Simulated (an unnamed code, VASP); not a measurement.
## PdSeO: VASP beside the unnamed code

```
Pd O Se
1.0
     3.44668    0.00000    0.00000
    -1.72334    2.92639    0.00000
     0.00000    0.00000   29.35268
Pd O Se
1 1 1
Direct
  0.00084 0.00168 0.31156
  0.33476 0.66953 0.34270
  0.66440 0.32880 0.26559
```

Change from the starting cell: uniaxial_x strain +2.0%.

Alike in both runs: task single point; functional PBE; k mesh 12 × 12 × 1; occupations fermi-dirac, width 0.02 eV; no spin polarisation.

```csv
,VASP,unnamed code
version,VASP 6.6.1,unnamed code
potentials or method,"VASP PAW PBE potentials, release 64 (Pd, O, Se)","plane waves, PAW"
plane-wave cutoff (eV),520,420
valence electrons in the cell,22,40
```

|  | VASP | unnamed code | unnamed code less VASP |
| --- | --- | --- | --- |
| rms of the force components (eV/Å) | 0.123 | 0.119 | -0.0031 |

Atom by atom the forces differ by 0.010 eV/Å (rms over components). VASP's potentials hold 22 valence electrons a cell and the unnamed code's 40, so a difference there can come from the potentials and not from the codes.

Cost of the runs:

|  | VASP | unnamed code |
| --- | --- | --- |
| wall time | not given | 19 s |
| run on | 1 core | 4 threads |
| processor | Intel Xeon 6975P-C (Granite Rapids) | Arm Neoverse N1 |
| launch command | `mpirun -np 1 vasp_std > vasp.out` | `dft run input.yaml --threads 4 --pin off --max-ram 5529MiB --backend cpu --events-out ev --progress --plain --runs-dir out` |

Each time is that of a single run on a host shared with other jobs, which can slow it. A run may also have computed things that aren't shown. The unnamed code was a development build.
